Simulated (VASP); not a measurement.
# Si (a cell with a defect) in VASP: single point with PBE+D3(BJ)

Aim: the single point of Si (a cell with a defect) with PBE+D3(BJ).

All numbers are computed with VASP 6.6.1; they aren't measurements. Logs are shortened: lines on timing, memory, paths and dates and some standing lists are left out, and cuts for length are marked.

## Step 1: The cell of the first run

The cell holds a defect, 63 atoms: a = 10.860 Å, b = 10.860 Å, c = 10.860 Å, α = 90.00°, β = 90.00°, γ = 90.00°.

## Step 2: Single point, PBE+D3(BJ), collinear spin

The input, INCAR:

```
ALGO = Normal ; EDIFF = 1E-6
ENCUT = 520 ; GGA = PE
ISIF = 2 ; ISMEAR = 0
ISPIN = 2 ; IVDW = 12
LASPH = True ; LCHARG = True
LELF = True ; LORBIT = 11
LREAL = Auto ; LVHAR = True
LWAVE = False ; MAGMOM = 0 0 0 0 0 0 0 0 0 0 0.16 0 0 0 0 0 0 0 0 0 0 0 0 0 0 0 0 0 0.16 0 0 0 0 0 0 0 0 0 0 0 0 0 0 0 0 0 0 0 0 0 0 0 0 0 0 0 0 0 0.16 0.16 0 0 0
NBANDS = 167 ; NELECT = 253.0
NELM = 150 ; PREC = Accurate
SIGMA = 0.05
```

The input, KPOINTS:

```
k-points
0
Gamma
  1 1 1
```

The input, POSCAR:

```
Si
1.0
   10.8600000000      0.0000000000      0.0000000000
    0.0000000000     10.8600000000      0.0000000000
    0.0000000000      0.0000000000     10.8600000000
Si
63
Direct
    0.5007546961      0.0006692449     -0.0000325046
    0.6254040516      0.1261624309      0.1253952118
    0.7507011050      0.2509401473      0.0004692449
    0.8774703499      0.3768339779      0.1233790055
    0.7493750460     -0.0000748619      0.2511149171
    0.8749260589      0.1254537753      0.3747689687
    0.0006529466      0.0013639042      0.0002774401
    0.1263490792      0.1281188766      0.1233566298
    0.2518692449      0.2538341621     -0.0021815838
    0.3783800184      0.3807441068      0.1195011971
    0.5016330571      0.5089389503     -0.0087393186
    0.6256723757      0.6260408840      0.1244678637
    0.7503850829      0.7513089319      0.0001117864
    0.8757952118      0.8762027624      0.1253388582
    0.2493537753      0.0013270718      0.2490849908
    0.3749104052      0.1235232044      0.3767295580
    0.4989713628      0.2511267956      0.2490848987
    0.6255757827      0.3748299263      0.3738784530
    0.7507765193      0.4999175875      0.2491858195
    0.8725727440      0.6255748619      0.3771058011
    0.4977114180     -0.0053918048      0.5056271639
    0.6237895028      0.1232168508      0.6259033149
    0.7493956722      0.2491127072      0.5002904236
    0.8758662063      0.3748442910      0.6240353591
    0.7439411602     -0.0055155617      0.7519916206
    0.8728406998      0.1234150092      0.8747481584
    0.0032177716      0.5023539595     -0.0020988950
    0.1294785451      0.6288530387      0.1202090239
    0.2576458564      0.7517297422     -0.0079462247
    0.3754178637      0.8760513812      0.1244177716
    0.0002813996      0.2508337937      0.2494083794
    0.1263324125      0.3768423573      0.3721869245
    0.2518127072      0.5023786372      0.2464486188
    0.3750998158      0.6256280847      0.3746679558
    0.5000625230      0.7505662983      0.2495605893
    0.6237711786      0.8743032228      0.3770432781
   -0.0014151013     -0.0000805709      0.5003187845
    0.1243238490      0.1261299263      0.6242838858
    0.2492172192      0.2509681400      0.4989829650
    0.3754554328      0.3756887661      0.6240049724
    0.5007427256      0.5000657459      0.4993304788
    0.6137450276      0.6239806630      0.6360309392
    0.7436280847      0.7481993554      0.5060624309
    0.8726423573      0.8742985267      0.6259245856
    0.2497705341      0.0006408840      0.7489274401
    0.3751182320      0.1255164825      0.8745767956
    0.5000702578      0.2506500921      0.7496342541
    0.6257309392      0.3756780847      0.8742141805
    0.7504413444      0.5000181400      0.7489466851
    0.8750462247      0.6256187845      0.8746047882
    0.0001168508      0.7497053407      0.2495883057
    0.1243630755      0.8761278085      0.3739815838
    0.0005801105      0.4999753223      0.4988736648
    0.1252688766      0.6260283610      0.6240872928
    0.2496712707      0.7513161142      0.4994123389
    0.3740425414      0.8641978821      0.6358534070
    0.0004660221      0.2509719153      0.7506599448
    0.1299639042      0.3805231123      0.8713392265
    0.2581821363      0.5086798343      0.7481809392
    0.4676983425      0.7173283610      0.7822792818
    0.6138765193      0.8641547882      0.8758337017
    0.0001384899      0.7505658379      0.7496433702
    0.1253062615      0.8760304788      0.8742651013
```

Potentials or basis: VASP PAW PBE potentials, release 64 (Si).

Command:

```
cat potpaw_PBE.64/Si/POTCAR > POTCAR
mpirun -np 1 vasp_gam > vasp.out
```

OUTCAR:

```text
EDIFF = 1E-6
   ENCUT = 520
   GGA = PE
   ISIF = 2
   ISMEAR = 0
   ISPIN = 2
   IVDW = 12
   LASPH = True
   LORBIT = 11
   LREAL = Auto
   NELECT = 253.0
   NELM = 150
   PREC = Accurate
 IVDW          = 12

 ion  position               nearest neighbor table
   1  0.501  0.001  1.000-  30 2.35  61 2.35   2 2.35  46 2.36
   2  0.625  0.126  0.125-   3 2.35  17 2.35   1 2.35   5 2.36
   3  0.751  0.251  0.000-   2 2.35  26 2.35   4 2.36  48 2.36
   4  0.877  0.377  0.123-  31 2.35   3 2.36  19 2.36  27 2.36
   5  0.749  1.000  0.251-   6 2.35  14 2.36   2 2.36  36 2.36
   6  0.875  0.125  0.375-  23 2.35   5 2.35  37 2.35  31 2.36
   7  0.001  0.001  0.000-  14 2.35  26 2.35   8 2.35  63 2.36
   8  0.126  0.128  0.123-  31 2.35  15 2.35   7 2.35   9 2.36
   9  0.252  0.254  0.998-  46 2.35  58 2.35  10 2.35   8 2.36
  10  0.378  0.381  0.120-   9 2.35  33 2.35  11 2.38  17 2.38
  11  0.502  0.509  0.991-  12 2.35  48 2.35  10 2.38
  12  0.626  0.626  0.124-  13 2.35  11 2.35  35 2.35  19 2.36
  13  0.750  0.751  0.000-  12 2.35  61 2.35  14 2.35  50 2.36
  14  0.876  0.876  0.125-   7 2.35  51 2.35  13 2.35   5 2.36
  15  0.249  0.001  0.249-  52 2.35  16 2.35   8 2.35  30 2.36
  16  0.375  0.124  0.377-  39 2.35  15 2.35  17 2.38  21 2.39
  17  0.499  0.251  0.249-   2 2.35  18 2.35  16 2.38  10 2.38
[... 39 lines left out ...]
  57  0.000  0.251  0.751-  38 2.35  24 2.35  26 2.38  58 2.38
  58  0.130  0.381  0.871-   9 2.35  27 2.35  59 2.38  57 2.38
  59  0.258  0.509  0.748-  54 2.35  40 2.35  58 2.38
  60  0.468  0.717  0.782-  42 2.46  61 2.47  56 2.47
  61  0.614  0.864  0.876-  13 2.35   1 2.35  25 2.41  60 2.47
  62  0.000  0.751  0.750-  44 2.35  50 2.35  54 2.35  63 2.35
  63  0.125  0.876  0.874-  45 2.35  29 2.35  62 2.35   7 2.36

  LATTYP: Found a simple cubic cell.
 ALAT       =    10.8600000000

  Lattice vectors:

 A1 = (  10.8600000000,   0.0000000000,   0.0000000000)
 A2 = (   0.0000000000,  10.8600000000,   0.0000000000)
 A3 = (   0.0000000000,   0.0000000000,  10.8600000000)

Analysis of symmetry for initial positions (statically):
=====================================================================
 Subroutine PRICEL returns:
 Original cell was already a primitive cell.

 Routine SETGRP: Setting up the symmetry group for a
 simple cubic supercell.

 Subroutine GETGRP returns: Found  1 space group operations
 (whereof  1 operations were pure point group operations)
 out of a pool of 48 trial point group operations.

The static configuration has the point symmetry C_1 .

Analysis of symmetry for dynamics (positions and initial velocities):
=====================================================================
 Subroutine PRICEL returns:
 Original cell was already a primitive cell.

 Routine SETGRP: Setting up the symmetry group for a
 simple cubic supercell.
[... 263 lines left out ...]

  energy without entropy =     -325.64355927  energy(sigma->0) =     -325.64672334

 E-fermi :   6.3137     XC(G=0):  -9.3562

 val. band max:        6.2502370472   @ k =   0.0000   0.0000   0.0000
 cond. band min:       6.3933726085   @ k =   0.0000   0.0000   0.0000
 fundamental gap:      0.1431355613
 Fermi energy:         6.3136798357

 spin component 1

 k-point     1 :       0.0000    0.0000    0.0000
  band No.  band energies     occupation
      1      -6.2133      1.00000
      2      -5.1622      1.00000
      3      -5.1618      1.00000
      4      -5.1580      1.00000
      5      -5.1576      1.00000
      6      -5.1155      1.00000
[... 130 lines left out ...]
    137       6.8899      0.00000
    138       6.8996      0.00000
 Fermi energy:         6.3136798357

 spin component 2

 k-point     1 :       0.0000    0.0000    0.0000
  band No.  band energies     occupation
      1      -6.1790      1.00000
      2      -5.1271      1.00000
      3      -5.1267      1.00000
      4      -5.1238      1.00000
      5      -5.1236      1.00000
      6      -5.0898      1.00000
[... 130 lines left out ...]
    137       6.9343      0.00000
    138       6.9541      0.00000
 [bands above 138 left out]

------------------------ aborting loop because EDIFF is reached ----------------------------------------

 Edisp (eV)  -19.95935

 E6    (eV) :   -11.6859

 E8    (eV) :    -8.2734

  FORCE on cell =-STRESS in cart. coord.  units (eV):
  Direction    XX          YY          ZZ          XY          YZ          ZX
  --------------------------------------------------------------------------------------
  -------------------------------------------------------------------------------------
  Total       3.38550     3.07123     3.29339    -3.34375     3.36405     3.30047
  in kB       4.23490     3.84179     4.11968    -4.18268     4.20807     4.12854
  external pressure =        4.07 kB  Pullay stress =        0.00 kB

 VOLUME and BASIS-vectors are now :
 -----------------------------------------------------------------------------
  energy-cutoff  :      520.00
  volume of cell :     1280.82
      direct lattice vectors                 reciprocal lattice vectors
    10.860000000  0.000000000  0.000000000     0.092081031  0.000000000  0.000000000
     0.000000000 10.860000000  0.000000000     0.000000000  0.092081031  0.000000000
     0.000000000  0.000000000 10.860000000     0.000000000  0.000000000  0.092081031

 POSITION                                       TOTAL-FORCE (eV/Angst)
 -----------------------------------------------------------------------------------
      5.43820      0.00727     10.85965         0.002290     -0.018893     -0.010768
      6.79189      1.37012      1.36179        -0.007893     -0.001651     -0.005234
      8.15261      2.72521      0.00510        -0.015113      0.007186     -0.000488
      9.52933      4.09242      1.33990        -0.008624     -0.001988      0.001751
      8.13821     10.85919      2.72711        -0.000232     -0.000981     -0.009512
      9.50170      1.36243      4.06999        -0.003071     -0.006619      0.005194
[... 55 lines left out ...]
      0.00150      8.15114      8.14113        -0.002593     -0.000133      0.001559
      1.36083      9.51369      9.49452         0.017187     -0.015519     -0.002284
 -----------------------------------------------------------------------------------
    total drift:                                0.016838     -0.001334     -0.008040

  FREE ENERGIE OF THE ION-ELECTRON SYSTEM (eV)
  ---------------------------------------------------
  free  energy   TOTEN  =      -345.6092404675 eV

  energy  without entropy=     -345.6029123305  energy(sigma->0) =     -345.60607640

 total charge

# of ion       s       p       d       tot
------------------------------------------
    1        0.740   0.962   0.000   1.702
    2        0.739   0.961   0.000   1.700
    3        0.743   0.953   0.000   1.696
    4        0.739   0.960   0.000   1.699
    5        0.740   0.957   0.000   1.697
    6        0.740   0.961   0.000   1.701
[... 55 lines left out ...]
   62        0.739   0.962   0.000   1.701
   63        0.741   0.956   0.000   1.697
--------------------------------------------------
tot         46.896  59.602   0.000 106.498

 magnetization (x)

# of ion       s       p       d       tot
------------------------------------------
    1        0.001   0.002   0.000   0.003
    2        0.001   0.005   0.000   0.006
    3        0.002   0.016   0.000   0.018
    4        0.000   0.003   0.000   0.004
    5        0.000   0.005   0.000   0.005
    6        0.001  -0.000   0.000   0.000
[... 55 lines left out ...]
   62        0.000  -0.001   0.000  -0.000
   63        0.001   0.015   0.000   0.015
--------------------------------------------------
tot          0.242   0.850   0.000   1.092
```

It took 30 min on 1 thread of Intel Xeon 8259CL, shared host; peak memory 1.4 GiB.

What came out:

```
Free energy                                           : -345.6092 eV
Largest force                                         : 0.482 eV/Å
Net moment                                            : 2.97 μB per cell
Site moments                                          : Si +0.00, +0.01, +0.02, +0.15, -0.00, +0.03, +0.10 (each value once) μB
Valence electrons inside the program's atomic spheres : Si 1.70, 1.68, 1.65, 1.69, 1.67, 1.58 (each value once)
Dispersion energy per atom                            : -0.317 eV
```

Forces on the atoms (eV/Å):
```
Si   0.002 -0.019 -0.011
Si  -0.008 -0.002 -0.005
Si  -0.015  0.007  0.000
Si  -0.009 -0.002  0.002
Si   0.000 -0.001 -0.010
Si  -0.003 -0.007  0.005
Si   0.008 -0.015  0.001
Si  -0.001 -0.008  0.002
Si  -0.008 -0.004  0.007
Si  -0.004 -0.029  0.027
Si  -0.039 -0.060  0.063
Si  -0.014  0.002 -0.016
Si  -0.019  0.003 -0.011
Si  -0.003 -0.009 -0.005
Si  -0.001 -0.016 -0.007
Si  -0.004 -0.013  0.013
Si  -0.012 -0.020  0.018
Si  -0.009  0.004  0.001
Si  -0.015 -0.001 -0.008
Si  -0.006 -0.003  0.007
Si   0.006  0.003 -0.003
Si   0.002  0.004 -0.002
Si  -0.002  0.008  0.002
Si  -0.003  0.004  0.008
Si   0.004  0.004 -0.004
Si  -0.011 -0.012  0.005
Si  -0.003 -0.006  0.006
Si  -0.023 -0.002  0.023
Si  -0.063 -0.038  0.063
Si   0.002 -0.016 -0.018
Si  -0.004 -0.003  0.004
Si  -0.002 -0.002  0.009
Si  -0.008 -0.006  0.004
Si  -0.005 -0.005  0.007
Si  -0.003  0.000  0.002
Si   0.002  0.002 -0.005
Si   0.011 -0.001  0.002
Si   0.005 -0.003  0.007
Si   0.001  0.007  0.015
Si   0.002  0.018  0.016
Si   0.003  0.011  0.018
Si   0.026  0.037 -0.025
Si   0.008  0.002 -0.008
Si   0.005  0.002 -0.002
Si   0.011 -0.020 -0.001
Si  -0.005 -0.008  0.005
Si  -0.003  0.000  0.002
Si  -0.015  0.017 -0.002
Si  -0.018  0.011 -0.003
Si  -0.006 -0.006  0.006
Si  -0.014 -0.015  0.012
Si   0.005 -0.010  0.004
Si   0.007  0.000  0.014
Si   0.015  0.002  0.015
Si   0.011  0.002  0.020
Si   0.030  0.015 -0.016
Si  -0.016 -0.018  0.013
Si  -0.026 -0.026  0.003
Si  -0.064 -0.059  0.039
Si   0.264  0.296 -0.274
Si   0.020  0.018 -0.032
Si  -0.003  0.000  0.002
Si   0.017 -0.016 -0.002
```

Caveat: the k points lie up to 0.58 Å⁻¹ apart; the cell carries a net charge on a neutralising background, which shifts energy and pressure; the cell is charged against a uniform background, so pressure and absolute levels hang on convention; a moment this small can come from the mesh or the smearing.
